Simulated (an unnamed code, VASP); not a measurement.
## In2Ga3As3: VASP beside the unnamed code

```xyz
8
Lattice="4.1599 -0.0001 0.0004 -0.0001 4.1588 -0.0002 0.0000 0.0007 12.6614" Properties=species:S:1:pos:R:3 pbc="T T T"
In    2.0796    0.0000   11.0358
In   -0.0005    2.0812    1.6263
Ga    0.0009    2.0789    7.9685
Ga    2.0804    0.0000    4.6926
Ga   -0.0002    4.1586    6.3303
As    2.0806    2.0793    9.3776
As    2.0793    2.0792    3.2839
As    4.1594    0.0013    0.0005
```

Change from the starting cell: cell x1, atoms moved at random (sigma 0.15 Å) and cell strained at random (1.5 %), then relaxed without symmetry.

Alike in both runs: functional PBE; k mesh 6 × 6 × 2; occupations gaussian, width 0.2 eV; no spin polarisation.

The unnamed code relaxed the structure, and its values are those at the end. VASP's run is a single point on that final structure, the one shown.

|  | VASP | unnamed code |
| --- | --- | --- |
| version | VASP 6.6.1 | unnamed code |
| potentials or method | VASP PAW PBE potentials, release 64 (In_d, Ga_d, As) | scalar-relativistic, plane waves, PAW |
| plane-wave cutoff (eV) | 520 | 420 |
| valence electrons in the cell | 80 | 110 |

```csv
,VASP,unnamed code,unnamed code less VASP
gap on the k mesh at the Fermi level (eV),none,none,-
pressure (GPa),0.1,0.0,-0.09
rms of the force components (eV/Å),0.005,0.002,-0.0037
```

A gap of «none» marks a metal or a gap that the smearing closes. With one functional, cell and mesh, what is left measures potentials, basis and numerics. VASP's potentials hold 80 valence electrons a cell and the unnamed code's 110, so a difference there can come from the potentials and not from the codes.

Run times:

|  | VASP | unnamed code |
| --- | --- | --- |
| wall time | not given | 163 s |
| run on | 1 core | 1 thread |
| processor | Intel Xeon 6975P-C (Granite Rapids) | Intel Xeon 6975P-C (Granite Rapids) |
| launch command | `mpirun -np 1 vasp_std > vasp.out` | `dft run input.yaml --threads 1 --pin off --max-ram 2560MiB --backend cpu --events-out ev --progress --plain --runs-dir out` |

Each run was timed once on a host shared with other jobs, which can slow it. The unnamed code's time covers its whole relaxation, of 6 steps. The unnamed code was a development build.
